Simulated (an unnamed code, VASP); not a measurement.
**CdSb3O in VASP and in the unnamed code**

```
CELL_PARAMETERS angstrom
3.26447 0.00000 0.00000
0.00000 3.26447 0.00000
0.00000 0.00000 12.18348
ATOMIC_POSITIONS crystal
Cd 0.50000 0.50000 0.00000
Sb 0.00000 0.00000 0.50000
Sb 0.50000 0.50000 0.23096
Sb 0.50000 0.50000 0.76904
O 0.50000 0.50000 0.50000
```

Alike in both runs: functional PBE; k mesh 12 × 12 × 4; occupations gaussian, width 0.1 eV; no spin polarisation.

The unnamed code relaxed the structure, and its values are those at the end. VASP's run is a single point on that final structure, the one shown.

```csv
,VASP,unnamed code
version,VASP 6.6.1,unnamed code
potentials or method,"VASP PAW PBE potentials, release 64 (Cd_sv_GW, Sb_d_GW, O)","scalar-relativistic, plane waves, PAW"
plane-wave cutoff (eV),700,420
valence electrons in the cell,71,71
```

```tsv
	VASP	unnamed code	unnamed code less VASP
gap on the k mesh at the Fermi level (eV)	none	none	-
pressure (GPa)	0.0	0.0	+0.03
```

A gap of «none» marks a metal or a gap that the smearing closes.

Spin-orbit coupling is off throughout.

Time and hardware:

|  | VASP | unnamed code |
| --- | --- | --- |
| wall time | not given | 85 s |
| run on | 1 core | 1 thread |
| processor | Intel Xeon Platinum 8488C (Sapphire Rapids) | Intel Xeon 6975P-C (Granite Rapids) |
| launch command | `mpirun -np 1 vasp_std > vasp.out` | `dft run input.yaml --threads 1 --pin off --max-ram 2560MiB --backend cpu --events-out ev --progress --plain --runs-dir out` |

Each run was timed once on a host shared with other jobs, which can slow it. The unnamed code's time covers its whole relaxation, of 6 steps. The unnamed code was a development build. These times show the scale of the cost.
